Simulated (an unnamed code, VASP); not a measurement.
## Two plane-wave programs on AlN2

```
Al N
1.0
     3.91287    0.00000    0.00000
     0.00000    4.72686    0.00000
     0.00000    0.00000    2.79533
Al N
2 4
Cartesian
  1.9564 2.3634 1.3977
  0.0000 0.0000 0.0000
  1.4335 4.2934 1.3977
  3.3900 2.7968 0.0000
  2.4793 0.4334 1.3977
  0.5229 1.9300 0.0000
```

Alike in both runs: functional PBE; k mesh 10 × 8 × 14; occupations gaussian, width 0.1 eV; no spin polarisation.

The unnamed code relaxed the structure, and its values are those at the end. VASP's run is a single point on that final structure, the one shown.

|  | VASP | unnamed code |
| --- | --- | --- |
| version | VASP 6.6.1 | unnamed code |
| potentials or method | VASP PAW PBE potentials, release 64 (Al, N) | scalar-relativistic, plane waves, PAW |
| plane-wave cutoff (eV) | 520 | 420 |
| valence electrons in the cell | 26 | 26 |

|  | VASP | unnamed code | unnamed code less VASP |
| --- | --- | --- | --- |
| gap on the k mesh at the Fermi level (eV) | none | none | - |
| pressure (GPa) | -0.1 | 0.0 | +0.10 |
| rms of the force components (eV/Å) | 0.045 | 0.001 | -0.0443 |

A gap of «none» marks a metal or a gap that the smearing closes.

Cost of the runs:

- unnamed code: 91 s of wall time on 1 thread of an Arm Neoverse V2, started by `dft run input.yaml --threads 1 --pin off --max-ram 2560MiB --backend cpu --events-out ev --progress --plain --runs-dir out`.

Each run was timed once on a shared host, so it is rough. The unnamed code's time covers its whole relaxation, of 7 steps. The unnamed code was a development build.
